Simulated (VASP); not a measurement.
Set up this calculation in VASP 6.6.1, as the native input.

```
Task                   : single point
Functional             : PBE
Potentials or basis    : VASP PAW PBE potentials, release 64 (Sc_sv, H)
Cutoff                 : 500 eV
k mesh                 : 6 × 6 × 6
Occupations            : gaussian, width 0.1 eV
Spin                   : no spin polarisation
Dipole correction      : no
Further INCAR settings : ALGO = Normal; EDIFF = 1e-06; NBANDS = 25
```

The structure of Sc3H lies in POSCAR:

```
Sc3H
1.0
   -1.9302913972      1.9302913972      4.3118197443
    1.9302913972     -1.9302913972      4.3118197443
    1.9302913972      1.9302913972     -4.3118197443
Sc H
3 1
Direct
    0.5000000000      0.5000000000      0.0000000000
    0.2500000000      0.7500000000      0.5000000000
    0.7500000000      0.2500000000      0.5000000000
    0.0000000000      0.0000000000      0.0000000000
```

The input as run:

INCAR

```
ALGO     = Normal         # electronic algorithm
EDIFF    = 1E-6           # SCF threshold, eV
ENCUT    = 500            # plane-wave cutoff, eV
GGA      = PE             # functional
GGA_COMPAT= F            
ISIF     = 2              # what is computed and relaxed
ISMEAR   = 0              # smearing method
LASPH    = T              # aspherical terms in the spheres
LCHARG   = F              # write CHGCAR
LREAL    = F              # projectors in reciprocal space
LWAVE    = F              # write WAVECAR
NBANDS   = 25             # bands
NELM     = 120            # most SCF steps
PREC     = Accurate       # precision mode
SIGMA    = 0.1            # smearing width, eV
```

KPOINTS

```
k-points
0
Gamma
  6 6 6
```

Potentials or basis: VASP PAW PBE potentials, release 64 (Sc_sv, H).

The run is started by

```bash
$ cat potpaw_PBE.64/Sc_sv/POTCAR potpaw_PBE.64/H/POTCAR > POTCAR
$ mpirun -np 1 vasp_std > vasp.out
```

Results of the run:

The pressure is 15.1 GPa and the band gap on the k mesh is zero (bands 17 and 18 overlap by 0.93 eV).

Caveat: the stress differs along the axes, from 13 to 19 GPa.

Run time: 81 s on 1 thread of Intel Xeon 8481C, on a shared host, peak memory 0.25 GiB.
